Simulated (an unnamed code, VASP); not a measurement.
## One calculation of CsBr, two programs

```
CELL_PARAMETERS angstrom
4.20621 0.00000 0.00000
0.00000 4.20621 0.00000
0.00000 0.00000 4.20621
ATOMIC_POSITIONS crystal
Cs 0.00000 0.00000 0.00000
Br 0.50000 0.50000 0.50000
```

Alike in both runs: task single point; functional PBE; k mesh 6 × 6 × 6; occupations gaussian, width 0.02 eV; no spin polarisation.

|  | VASP | unnamed code |
| --- | --- | --- |
| version | VASP 6.6.1 | unnamed code |
| potentials or method | VASP PAW PBE potentials, release 64 (Cs_sv, Br), cutoff 500 eV | scalar-relativistic, plane waves, PAW |
| valence electrons in the cell | 16 | 16 |

VASP gave:

| Quantity | Value |
| --- | --- |
| gap on the k mesh at the Fermi level (eV) | 4.74 |
| least direct gap on the mesh (eV) | 4.74 |
| pressure (GPa) | 2.2 |

**Question.** Which values does the unnamed code return?

**Answer.** gap on the k mesh at the Fermi level (eV): 4.75; least direct gap on the mesh (eV): 4.75; pressure (GPa): 2.2.

Spin-orbit coupling is off throughout.

How long it took:

|  | VASP | unnamed code |
| --- | --- | --- |
| wall time | not given | 1.8 s |
| run on | 1 core | 1 thread |
| processor | Intel Xeon 6975P-C (Granite Rapids) | Arm Neoverse V1 |
| launch command | `mpirun -np 1 vasp_std > vasp.out` | `dft run input.yaml --threads 1 --pin off --max-ram 2560MiB --backend cpu --events-out ev --progress --plain --runs-dir out` |

Each run was timed once on a shared host, so it is rough. A time includes anything else that the run computed. The unnamed code was a development build. These times show the scale of the cost.
